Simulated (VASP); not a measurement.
# CaC2 (Imm2) in VASP: notebook, part 2 of 2

VASP 6.6.1. Earlier steps stand in the parts before.

## (3) Single point, LDA (all C atoms moved -0.100 Å, as atom 2 along Cartesian [0 1 0])

INCAR reads:

```
SYSTEM = CaC2
  PREC = Accurate
  ENCUT = 520
  EDIFF = 1E-7
  ISMEAR = 0
  SIGMA = 0.05
  LREAL = .False.
  LASPH = .True.
  NELM = 100
  ALGO = Normal
  ISIF = 2
  LWAVE = .False.
  LCHARG = .True.
  GGA = CA
  LELF = .True.
  LVHAR = .True.
  NBANDS = 16
```

KPOINTS reads:

```
Automatic mesh
0
Gamma
  10 10 10
  0 0 0
```

POSCAR reads:

```
CaC2
1.0
   -1.9342985994      1.9342985994      3.2021112425
    1.9342985994     -1.9342985994      3.2021112425
    1.9342985994      1.9342985994     -3.2021112425
Ca C
1 2
Direct
    0.0000000000      0.0000000000      0.0000000000
    0.5720435569      0.5978927200     -0.0258491631
    0.3762581169      0.4021072800     -0.0258491631
```

Potentials or basis: VASP PAW LDA potentials, release 64 (Ca_sv, C).

On the command line:

```console
> cat potpaw_LDA.64/Ca_sv/POTCAR potpaw_LDA.64/C/POTCAR > POTCAR
> mpirun -np 1 vasp_std > vasp.out
```

OUTCAR:

```text
SYSTEM = CaC2
   PREC = Accurate
   ENCUT = 520
   EDIFF = 1E-7
   ISMEAR = 0
   LREAL = .False.
   LASPH = .True.
   NELM = 100
   ISIF = 2
   GGA = CA

 ion  position               nearest neighbor table
   1  0.000  0.000  0.000-   3 2.58   2 2.58
   2  0.572  0.598  0.974-   3 1.25   1 2.58
   3  0.376  0.402  0.974-   2 1.25   1 2.58

  LATTYP: Found a body centered tetragonal cell.
 ALAT       =     3.8685971988
 C/A-ratio  =     1.6554379161

  Lattice vectors:

 A1 = (  -1.9342985994,   1.9342985994,   3.2021112425)
 A2 = (   1.9342985994,  -1.9342985994,   3.2021112425)
 A3 = (   1.9342985994,   1.9342985994,  -3.2021112425)

Analysis of symmetry for initial positions (statically):
=====================================================================
 Subroutine PRICEL returns:
 Original cell was already a primitive cell.

 Routine SETGRP: Setting up the symmetry group for a
 body centered tetragonal supercell.

 Subroutine GETGRP returns: Found  4 space group operations
 (whereof  4 operations were pure point group operations)
 out of a pool of 16 trial point group operations.

The static configuration has the point symmetry C_2v.

Analysis of symmetry for dynamics (positions and initial velocities):
=====================================================================
 Subroutine PRICEL returns:
 Original cell was already a primitive cell.

 Routine SETGRP: Setting up the symmetry group for a
 body centered tetragonal supercell.

 Subroutine GETGRP returns: Found  4 space group operations
 (whereof  4 operations were pure point group operations)
 out of a pool of 16 trial point group operations.

The dynamic configuration has the point symmetry C_2v.

 Subroutine INISYM returns: Found  4 space group operations
 (whereof  4 operations are pure point group operations),
 and found     1 'primitive' translations

[... 117 lines left out ...]
  volume/ion in A,a.u.               =      15.97       107.80
  Fermi-wavevector in a.u.,A,eV,Ry     =   1.181185  2.232116 18.982815  1.395198
  Thomas-Fermi vector in A             =   2.317463
   LORBIT       =      0    0 simple, 1 ext, 2 COOP (PROOUT), +10 PAW based schemes
   GGA     = CA    functional components
   LHFCALC =     F    Hartree Fock is set to
   AEXX    =    0.0000 exact exchange contribution
   IVDW    =     0    specifies the selected vdW correction
   LEPSILON=     F    determine dielectric tensor
   LRPA    =     F    only Hartree local field effects (RPA)
 non-spin polarized calculation
 Gauss-broadening in eV      SIGMA  =   0.05
  energy-cutoff  :      520.00
  volume of cell :       47.92
 maximum number of plane-waves:      1304
   NGX = 15   NGY = 15   NGZ = 15

 number of electron      18.0000001 magnetization

 Free energy of the ion-electron system (eV)
  ---------------------------------------------------
  ext. energy  EPLUGINS =         0.00000000
  ---------------------------------------------------
  free energy    TOTEN  =       -22.12668105 eV

  energy without entropy =      -22.12668105  energy(sigma->0) =      -22.12668105

 E-fermi :   1.5926     XC(G=0):  -9.8121

 val. band max:        1.2733427855   @ k =  -0.4000  -0.4000   0.4000
 cond. band min:       2.4473011978   @ k =   0.5000   0.5000   0.0000
 fundamental gap:      1.1739584123
 Fermi energy:         1.5926042283

 k-point     1 :       0.0000    0.0000    0.0000
  band No.  band energies     occupation
      1     -37.1914      2.00000
      2     -18.5040      2.00000
      3     -18.5022      2.00000
      4     -18.3826      2.00000
      5     -11.4636      2.00000
      6      -1.4597      2.00000
[... 433 lines left out ...]
      3     -18.5106      2.00000
      4     -18.4028      2.00000
      5     -11.1781      2.00000
      6      -2.2560      2.00000
[... 8 lines left out ...]
     15       8.8317      0.00000
     16       9.8992      0.00000

 [... further k-points ...]

------------------------ aborting loop because EDIFF is reached ----------------------------------------

  FORCE on cell =-STRESS in cart. coord.  units (eV):
  Direction    XX          YY          ZZ          XY          YZ          ZX
  --------------------------------------------------------------------------------------
  -------------------------------------------------------------------------------------
  Total       -1.0565361     -1.0873362     -1.3787048      0.0000000      0.0000000      0.0000000
  in kB      -35.3225043    -36.3522245    -46.0933681      0.0000000      0.0000000      0.0000000
  external PRESSURE =     -39.2560323 kB  Pullay stress =       0.0000000 kB

 VOLUME and BASIS-vectors are now :
 -----------------------------------------------------------------------------
  energy-cutoff  :      520.00
  volume of cell :       47.92
      direct lattice vectors                 reciprocal lattice vectors
    -1.934298599  1.934298599  3.202111243     0.000000000  0.258491631  0.156146980
     1.934298599 -1.934298599  3.202111243     0.258491631  0.000000000  0.156146980
     1.934298599  1.934298599 -3.202111243     0.258491631  0.258491631  0.000000000

 POSITION                                       TOTAL-FORCE (eV/Angst)
 -----------------------------------------------------------------------------------
      0.00000      0.00000      0.00000        -0.000000     -0.247718      0.000000
      1.93430      1.83430      0.62693         0.000000      0.123859      0.182490
      1.93430      1.83430     -0.62693         0.000000      0.123859     -0.182490
 -----------------------------------------------------------------------------------
    total drift:                               -0.000000     -0.000010     -0.000000

  FREE ENERGIE OF THE ION-ELECTRON SYSTEM (eV)
  ---------------------------------------------------
  free  energy   TOTEN  =       -22.1266810466 eV

  energy  without entropy=      -22.1266810466  energy(sigma->0) =      -22.12668105
```

OSZICAR:

```text
N       E                     dE             d eps       ncg     rms          rms(c)
DAV:   1     0.114631759302E+03    0.11463E+03   -0.88952E+03  5472   0.107E+03
DAV:   2    -0.190989543198E+02   -0.13373E+03   -0.12862E+03  7128   0.267E+02
DAV:   3    -0.247267583986E+02   -0.56278E+01   -0.56076E+01  7104   0.544E+01
DAV:   4    -0.249627816468E+02   -0.23602E+00   -0.23593E+00  8800   0.948E+00
DAV:   5    -0.249645620844E+02   -0.17804E-02   -0.17803E-02  7000   0.847E-01    0.917E+00
DAV:   6    -0.223520519918E+02    0.26125E+01   -0.56277E+00  6192   0.124E+01    0.432E+00
DAV:   7    -0.221440055913E+02    0.20805E+00   -0.15119E+00  8256   0.615E+00    0.175E+00
DAV:   8    -0.221369930207E+02    0.70126E-02   -0.23975E-01  7040   0.297E+00    0.516E-01
DAV:   9    -0.221265143754E+02    0.10479E-01   -0.36988E-02  6816   0.113E+00    0.141E-01
DAV:  10    -0.221266721566E+02   -0.15778E-03   -0.40319E-03  8552   0.388E-01    0.664E-02
DAV:  11    -0.221267302737E+02   -0.58117E-04   -0.20517E-04  8184   0.920E-02    0.490E-02
DAV:  12    -0.221266853220E+02    0.44952E-04   -0.11758E-04  7152   0.821E-02    0.141E-02
DAV:  13    -0.221266810437E+02    0.42783E-05   -0.40666E-05  7384   0.351E-02    0.439E-03
DAV:  14    -0.221266810588E+02   -0.15051E-07   -0.21518E-06  6304   0.107E-02    0.196E-03
DAV:  15    -0.221266810466E+02    0.12191E-07   -0.89815E-08  4744   0.226E-03
   1 F= -.22126681E+02 E0= -.22126681E+02  d E =-.158255E-21
```

It took 96 s on 1 thread of Intel Xeon Platinum 8259CL at 2.50GHz (Skylake/Cascade Lake), shared host; peak memory 0.25 GiB.

Results:

| Item | Value |
| --- | --- |
| Free energy | -22.1267 eV |
| Pressure | -3.9 GPa |
| Largest force | 0.248 eV/Å |
| Band gap on the k mesh | 1.17 eV (least direct gap 2.23 eV) |

Forces on the atoms (eV/Å):
```
Ca   0.000 -0.248  0.000
C    0.000  0.124  0.182
C    0.000  0.124 -0.182
```

Levels at points of the mesh, in eV from the valence-band top:
| k point | band 5 | band 6 | band 7 | band 8 | band 9 | band 10 | band 11 | band 12 | band 13 | band 14 |
| --- | --- | --- | --- | --- | --- | --- | --- | --- | --- | --- |
| (0.00, 0.00, 0.00) | -12.74 | -2.73 | -2.07 | -1.00 | -0.99 | 3.10 | 3.15 | 4.24 | 5.10 | 5.83 |
| (0.50, 0.00, 0.00) | -12.27 | -4.20 | -2.34 | -1.85 | -0.84 | 4.81 | 5.75 | 6.00 | 6.21 | 6.39 |
| (0.00, 0.50, 0.00) | -12.27 | -4.20 | -2.33 | -1.83 | -0.83 | 4.76 | 5.65 | 6.17 | 6.21 | 6.33 |
| (0.50, 0.50, 0.00) | -12.40 | -2.90 | -2.73 | -1.59 | -1.06 | 1.17 | 5.69 | 6.39 | 7.13 | 7.38 |
| (0.50, 0.50, 0.50) | -12.46 | -4.40 | -1.62 | -1.62 | 0.00 | 3.12 | 5.74 | 6.23 | 6.58 | 6.60 |

Caveat: the cell differs from its parent crystal (all C atoms moved -0.100 Å, as atom 2 along Cartesian [0 1 0]); the cell stands under tension. A k mesh can miss the band edges.
